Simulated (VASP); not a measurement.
# Ga2SnO (P4/mmm) in VASP: further runs

The runs below take Ga2SnO through single point, with PBE.

All numbers are computed with VASP 6.6.1; they aren't measurements. Logs are shortened: lines on timing, memory, paths and dates and some standing lists are left out, and cuts for length are marked.

### 1 The cell of the first run

It takes space group P4/mmm (No. 123, tetragonal). Conventional cell: a = 3.607 Å, b = 3.607 Å, c = 5.470 Å, α = 90.00°, β = 90.00°, γ = 90.00°. Ga (site symmetry 4/mmm) has 4 Ga at 2.55 Å and 2 Sn at 2.74 Å within 3.4 Å. Ga (site symmetry 4/mmm) has 4 Ga at 2.55 Å and 2 O at 2.74 Å within 3.4 Å. Within 3.4 Å of Sn (site symmetry 4/mmm) lie 4 O at 2.55 Å and 2 Ga at 2.74 Å. Within 3.4 Å of O (site symmetry 4/mmm) lie 4 Sn at 2.55 Å and 2 Ga at 2.74 Å.

The cell was generated, and may not be a known phase.

### 2 Single point, PBE

INCAR

```
SYSTEM = Ga2SnO
  ALGO = Normal
  EDIFF = 1E-6
  ENCUT = 600
  GGA = PE
  GGA_COMPAT = .FALSE.
  ISIF = 2
  ISMEAR = 0
  LASPH = .TRUE.
  LCHARG = .FALSE.
  LREAL = .FALSE.
  LWAVE = .FALSE.
  NBANDS = 31
  NELM = 120
  PREC = Accurate
  SIGMA = 0.15
```

KPOINTS

```
k-points
0
G
  3 3 3
  0 0 0
```

POSCAR

```
Ga2SnO
1.0
    3.6070769099      0.0000000000      0.0000000000
    0.0000000000      3.6070769099      0.0000000000
    0.0000000000      0.0000000000      5.4701747971
Ga Sn O
2 1 1
Direct
    0.0000000000      0.0000000000      0.5000000000
    0.5000000000      0.5000000000      0.5000000000
    0.0000000000      0.0000000000      0.0000000000
    0.5000000000      0.5000000000      0.0000000000
```

Potentials or basis: VASP PAW PBE potentials, release 64 (Ga_d, Sn_d, O).

Run with:

```bash
$ cat potpaw_PBE.64/Ga_d/POTCAR potpaw_PBE.64/Sn_d/POTCAR potpaw_PBE.64/O/POTCAR > POTCAR
$ mpirun -np 1 vasp_std > vasp.out
```

OUTCAR:

```text
SYSTEM = Ga2SnO
   EDIFF = 1E-6
   ENCUT = 600
   GGA = PE
   ISIF = 2
   ISMEAR = 0
   LASPH = .TRUE.
   LREAL = .FALSE.
   NELM = 120
   PREC = Accurate

 ion  position               nearest neighbor table
   1  0.000  0.000  0.500-   2 2.55   2 2.55   2 2.55   2 2.55   3 2.74   3 2.74
   2  0.500  0.500  0.500-   1 2.55   1 2.55   1 2.55   1 2.55
   3  0.000  0.000  0.000-   4 2.55   4 2.55   4 2.55   4 2.55   1 2.74   1 2.74
   4  0.500  0.500  0.000-   3 2.55   3 2.55   3 2.55   3 2.55

  LATTYP: Found a simple tetragonal cell.
 ALAT       =     3.6070769099
 C/A-ratio  =     1.5165118276

  Lattice vectors:

 A1 = (   3.6070769099,   0.0000000000,   0.0000000000)
 A2 = (   0.0000000000,   3.6070769099,   0.0000000000)
 A3 = (   0.0000000000,   0.0000000000,   5.4701747971)

Analysis of symmetry for initial positions (statically):
=====================================================================
 Subroutine PRICEL returns:
 Original cell was already a primitive cell.

 Routine SETGRP: Setting up the symmetry group for a
 simple tetragonal supercell.

 Subroutine GETGRP returns: Found 16 space group operations
 (whereof 16 operations were pure point group operations)
 out of a pool of 16 trial point group operations.

The static configuration has the point symmetry D_4h.

Analysis of symmetry for dynamics (positions and initial velocities):
=====================================================================
 Subroutine PRICEL returns:
 Original cell was already a primitive cell.

 Routine SETGRP: Setting up the symmetry group for a
 simple tetragonal supercell.

 Subroutine GETGRP returns: Found 16 space group operations
 (whereof 16 operations were pure point group operations)
 out of a pool of 16 trial point group operations.

The dynamic configuration has the point symmetry D_4h.

 Subroutine INISYM returns: Found 16 space group operations
 (whereof 16 operations are pure point group operations),
 and found     1 'primitive' translations

----------------------------------------------------------------------------------------

                                     Primitive cell

  volume of cell :      71.1725

  direct lattice vectors                    reciprocal lattice vectors
     3.607076910  0.000000000  0.000000000     0.277232791  0.000000000  0.000000000
     0.000000000  3.607076910  0.000000000     0.000000000  0.277232791  0.000000000
     0.000000000  0.000000000  5.470174797     0.000000000  0.000000000  0.182809515

  length of vectors
     3.607076910  3.607076910  5.470174797     0.277232791  0.277232791  0.182809515

  position of ions in fractional coordinates (direct lattice)
     0.000000000  0.000000000  0.500000000
     0.500000000  0.500000000  0.500000000
     0.000000000  0.000000000  0.000000000
     0.500000000  0.500000000  0.000000000

  ion indices of the primitive-cell ions
   primitive index   ion index
                 1           1
                 2           2
                 3           3
                 4           4

----------------------------------------------------------------------------------------

 KPOINTS: k-points

Automatic generation of k-mesh.
 Grid dimensions read from file:
 generate k-points for:    3    3    3

 Generating k-lattice:

  Cartesian coordinates                     Fractional coordinates (reciprocal lattice)
     0.092410930  0.000000000  0.000000000     0.333333333  0.000000000  0.000000000
     0.000000000  0.092410930  0.000000000     0.000000000  0.333333333  0.000000000
     0.000000000  0.000000000  0.060936505     0.000000000  0.000000000  0.333333333

  Length of vectors
     0.092410930  0.092410930  0.060936505

  Shift w.r.t. Gamma in fractional coordinates (k-lattice)
     0.000000000  0.000000000  0.000000000

 Subroutine IBZKPT returns following result:
 ===========================================

 Found      6 irreducible k-points:

 Following reciprocal coordinates:
            Coordinates               Weight
  0.000000  0.000000  0.000000      1.000000
  0.333333  0.000000  0.000000      4.000000
  0.333333  0.333333  0.000000      4.000000
  0.000000  0.000000  0.333333      2.000000
  0.333333  0.000000  0.333333      8.000000
  0.333333  0.333333  0.333333      8.000000
   k-points           NKPTS =      6   k-points in BZ     NKDIM =      6   number of bands    NBANDS=     31
   number of dos      NEDOS =    301   number of ions     NIONS =      4
   total plane-waves  NPLWV =  43200
   dimension x,y,z NGX =    30 NGY =   30 NGZ =   48
   dimension x,y,z NGXF=    60 NGYF=   60 NGZF=   96
   ions per type =               2   1   1
   NGX,Y,Z   is equivalent  to a cutoff of  13.83, 13.83, 14.59 a.u.
   NGXF,Y,Z  is equivalent  to a cutoff of  27.65, 27.65, 29.18 a.u.
 SYSTEM =  Ga2SnO
   PREC   = accura    normal or accurate (medium, high low for compatibility)
   ISTART =      0    job   : 0-new  1-cont  2-samecut
   ICHARG =      2    charge: 1-file 2-atom 10-const
   ISPIN  =      1    spin polarized calculation?
   LNONCOLLINEAR =      F non collinear calculations
   LSORBIT =      F    spin-orbit coupling
   LASPH  =      T    aspherical Exc in radial PAW
   ENCUT  =  600.0 eV  44.10 Ry    6.64 a.u.   7.20  7.20 10.93*2*pi/ulx,y,z
   NELM   =    120;   NELMIN=  2; NELMDL= -5     # of ELM steps
   EDIFF  = 0.1E-05   stopping-criterion for ELM
   LREAL  =      F    real-space projection
   EDIFFG = 0.1E-04   stopping-criterion for IOM
   NSW    =      0    number of steps for IOM
   IBRION =     -1    ionic relax: 0-MD 1-quasi-New 2-CG
   NFREE  =      0    steps in history (QN), initial steepest desc. (CG)
   ISIF   =      2    stress and relaxation
   ISYM   =      2    0-nonsym 1-usesym 2-fastsym
   POTIM  = 0.5000    time-step for ionic-motion
   TEBEG  =    0.0;   TEEND  =   0.0 temperature during run
   PSTRESS=    0.0 pullay stress
   NELECT =      46.0000    total number of electrons
   NUPDOWN=      -1.0000    fix difference up-down
   EMIN   =  10.00;   EMAX   =-10.00  energy-range for DOS
   EFERMI =   0.00;   METHOD = LEGACY
   ISMEAR =     0;   SIGMA  =   0.15  broadening in eV -4-tet -1-fermi 0-gaus
   EFERMI_NEDOS =   21; number of points for ismear=-14 and -15
   IALGO  =     38    algorithm
   IMIX   =      4    mixing-type and parameters
     AMIX     =   0.40;   BMIX     =  1.00
     AMIX_MAG =   1.60;   BMIX_MAG =  1.00
  volume/ion in A,a.u.               =      17.79       120.07
  Fermi-wavevector in a.u.,A,eV,Ry     =   1.415436  2.674785 27.258699  2.003458
  Thomas-Fermi vector in A             =   2.536874
   LORBIT       =      0    0 simple, 1 ext, 2 COOP (PROOUT), +10 PAW based schemes
   GGA     = PE    functional components
   LHFCALC =     F    Hartree Fock is set to
   AEXX    =    0.0000 exact exchange contribution
   IVDW    =     0    specifies the selected vdW correction
   LEPSILON=     F    determine dielectric tensor
   LRPA    =     F    only Hartree local field effects (RPA)
 non-spin polarized calculation
 Gauss-broadening in eV      SIGMA  =   0.15
  energy-cutoff  :      600.00
  volume of cell :       71.17
 maximum number of plane-waves:      2388
 NGX is ok and might be reduce to    30
   NGX = 15   NGY = 15   NGZ = 21

 number of electron      46.0000030 magnetization

 Free energy of the ion-electron system (eV)
  ---------------------------------------------------
  ext. energy  EPLUGINS =         0.00000000
  ---------------------------------------------------
  free energy    TOTEN  =       -15.97084919 eV

  energy without entropy =      -15.91912229  energy(sigma->0) =      -15.94498574

 E-fermi :   6.9675     XC(G=0): -10.8064

 val. band max:        6.9323794466   @ k =   0.0000   0.0000   0.3333
 cond. band min:       6.9981480300   @ k =   0.3333   0.3333   0.3333
 fundamental gap:      0.0657685834
 Fermi energy:         6.9675293762

 k-point     1 :       0.0000    0.0000    0.0000
  band No.  band energies     occupation
      1     -15.3539      2.00000
      2     -15.3416      2.00000
      3     -15.2468      2.00000
      4     -15.2457      2.00000
      5     -15.2457      2.00000
      6     -11.3105      2.00000
[... 23 lines left out ...]
     30      15.3329      0.00000
     31      15.6326      0.00000

 k-point     2 :       0.3333    0.0000    0.0000
  band No.  band energies     occupation
      1     -15.3328      2.00000
      2     -15.2835      2.00000
      3     -15.2720      2.00000
      4     -15.2642      2.00000
      5     -15.2440      2.00000
      6     -11.1631      2.00000
[... 23 lines left out ...]
     30      14.4769      0.00000
     31      15.5824      0.00000

 k-point     3 :       0.3333    0.3333    0.0000
  band No.  band energies     occupation
      1     -15.3507      2.00000
      2     -15.2776      2.00000
      3     -15.2729      2.00000
      4     -15.2620      2.00000
      5     -15.2613      2.00000
      6     -10.9204      2.00000
[... 23 lines left out ...]
     30      14.1188      0.00000
     31      17.7287      0.00000

 k-point     4 :       0.0000    0.0000    0.3333
  band No.  band energies     occupation
      1     -15.3539      2.00000
      2     -15.3336      2.00000
      3     -15.2467      2.00000
      4     -15.2450      2.00000
      5     -15.2450      2.00000
      6     -11.2825      2.00000
[... 23 lines left out ...]
     30      13.4796      0.00000
     31      14.3634      0.00000

 k-point     5 :       0.3333    0.0000    0.3333
  band No.  band energies     occupation
      1     -15.3302      2.00000
      2     -15.2776      2.00000
      3     -15.2720      2.00000
      4     -15.2638      2.00000
      5     -15.2434      2.00000
      6     -11.1441      2.00000
[... 23 lines left out ...]
     30      13.4753      0.00000
     31      14.3605      0.00000

 k-point     6 :       0.3333    0.3333    0.3333
  band No.  band energies     occupation
      1     -15.3504      2.00000
      2     -15.2729      2.00000
      3     -15.2691      2.00000
      4     -15.2615      2.00000
      5     -15.2607      2.00000
      6     -10.9031      2.00000
[... 23 lines left out ...]
     30      14.1581      0.00000
     31      15.4647      0.00000

------------------------ aborting loop because EDIFF is reached ----------------------------------------

  FORCE on cell =-STRESS in cart. coord.  units (eV):
  Direction    XX          YY          ZZ          XY          YZ          ZX
  --------------------------------------------------------------------------------------
  -------------------------------------------------------------------------------------
  Total       -0.0037465     -0.0037465     -0.0235264      0.0000000      0.0000000      0.0000000
  in kB       -0.0843383     -0.0843383     -0.5296073      0.0000000      0.0000000      0.0000000
  external PRESSURE =      -0.2327613 kB  Pullay stress =       0.0000000 kB

 VOLUME and BASIS-vectors are now :
 -----------------------------------------------------------------------------
  energy-cutoff  :      600.00
  volume of cell :       71.17
      direct lattice vectors                 reciprocal lattice vectors
     3.607076910  0.000000000  0.000000000     0.277232791  0.000000000  0.000000000
     0.000000000  3.607076910  0.000000000     0.000000000  0.277232791  0.000000000
     0.000000000  0.000000000  5.470174797     0.000000000  0.000000000  0.182809515

 POSITION                                       TOTAL-FORCE (eV/Angst)
 -----------------------------------------------------------------------------------
      0.00000      0.00000      2.73509         0.000000      0.000000      0.000000
      1.80354      1.80354      2.73509         0.000000      0.000000      0.000000
      0.00000      0.00000      0.00000         0.000000      0.000000      0.000000
      1.80354      1.80354      0.00000         0.000000      0.000000      0.000000
 -----------------------------------------------------------------------------------
    total drift:                                0.000000      0.000000      0.000000

  FREE ENERGIE OF THE ION-ELECTRON SYSTEM (eV)
  ---------------------------------------------------
  free  energy   TOTEN  =       -15.9708491920 eV

  energy  without entropy=      -15.9191222933  energy(sigma->0) =      -15.94498574
```

Wall time 22 s (1 thread of Intel Xeon 8481C, shared host); peak memory 0.2 GiB.

Results:

* Free energy: -15.9708 eV
* Pressure: 0.0 GPa
* Band gap on the k mesh: zero (bands 23 and 24 overlap by 2.35 eV)

Caveat: the k points lie up to 0.58 Å⁻¹ apart, too coarse for converged energies and pressures of a metal; spin-orbit coupling is left out, which moves the levels of the heavy elements.

(Continued in part 2 of 2.)

The gap in the log of VASP goes by the Fermi energy; the results here count the filled bands.